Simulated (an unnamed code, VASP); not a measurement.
# One calculation of MgO, two programs

The input POSCAR:

```
MgO
1.0
   -0.4627172392      1.9306477911      1.9306477911
    1.9306477911     -0.4627172392      1.9306477911
    1.9306477911      1.9306477911     -0.4627172392
Mg O
1 1
Direct
    0.0000000000      0.0000000000      0.0000000000
    0.5000000000      0.5000000000      0.5000000000
```

The input INCAR.step1:

```
PREC = Accurate
ENCUT = 920
ISMEAR = 0
SIGMA = 0.05
LREAL = False
LASPH = True
NELM = 120
NBANDS = 15
GGA = PE
ALGO = Normal
EDIFF = 1E-5
LWAVE = True
LCHARG = False
GGA_COMPAT = False
```

INCAR.step2

```
PREC = Accurate
ENCUT = 920
EDIFF = 1E-6
ISMEAR = 0
SIGMA = 0.05
LREAL = False
LASPH = True
NELM = 120
ALGO = Normal
ISIF = 2
LWAVE = False
LCHARG = False
METAGGA = R2SCAN
LMIXTAU = True
NBANDS = 15
ISTART = 1
GGA_COMPAT = False
```

Contents of KPOINTS:

```
Automatic mesh
0
Gamma
  10 10 10
```

Input for the unnamed code:

```yaml
crystal:
  lattice:
    - [-0.4627172392, 1.9306477911, 1.9306477911]
    - [1.9306477911, -0.4627172392, 1.9306477911]
    - [1.9306477911, 1.9306477911, -0.4627172392]
  atoms:
    - { symbol: Mg, position: [0.0, 0.0, 0.0] }
    - { symbol: O, position: [0.5, 0.5, 0.5] }
basis:
  ecutwfc: 500
kpoints:
  mp_grid: { grid: [10, 10, 10] }
hamiltonian:
  xc: r2scan
scf:
  occupations: { method: gaussian, width: 0.05 }
output:
  forces: true
  stress: true
  eigenvalues: true
```

Alike in both runs: task single point; functional r2SCAN; k mesh 10 × 10 × 10; occupations gaussian, width 0.05 eV; no spin polarisation.

|  | VASP | unnamed code |
| --- | --- | --- |
| version | VASP 6.6.1 | unnamed code |
| potentials or method | VASP PAW PBE potentials, release 64 (Mg_sv, O) | scalar-relativistic, plane waves, PAW |
| plane-wave cutoff (eV) | 920 | 500 |
| valence electrons in the cell | 16 | 16 |

VASP gave:

* gap on the k mesh at the Fermi level (eV): 3.50
* least direct gap on the mesh (eV): 3.50
* pressure (GPa): -6.7
* traceless stress, the component that is largest in VASP (GPa): 15.24

Question: What did the unnamed code give for the same quantities?

Answer: gap on the k mesh at the Fermi level (eV): 3.48; least direct gap on the mesh (eV): 3.48; pressure (GPa): -7.3; traceless stress, the component that is largest in VASP (GPa): 15.36.

VASP's potentials were made for PBE, not for r2SCAN. The functional is the same, so the differences come from potentials, cutoffs and numerics.

How long it took:

- unnamed code: 6.8 s of wall time on 1 thread of an Intel Xeon at 2.5 GHz (Skylake/Cascade Lake), started by `dft run input.yaml --threads 1 --pin off --max-ram 2560MiB --backend cpu --events-out ev --progress --plain --runs-dir out`.

Each run was timed once on a shared host, so it is rough. A run may also have computed things that aren't shown. The unnamed code was a development build.
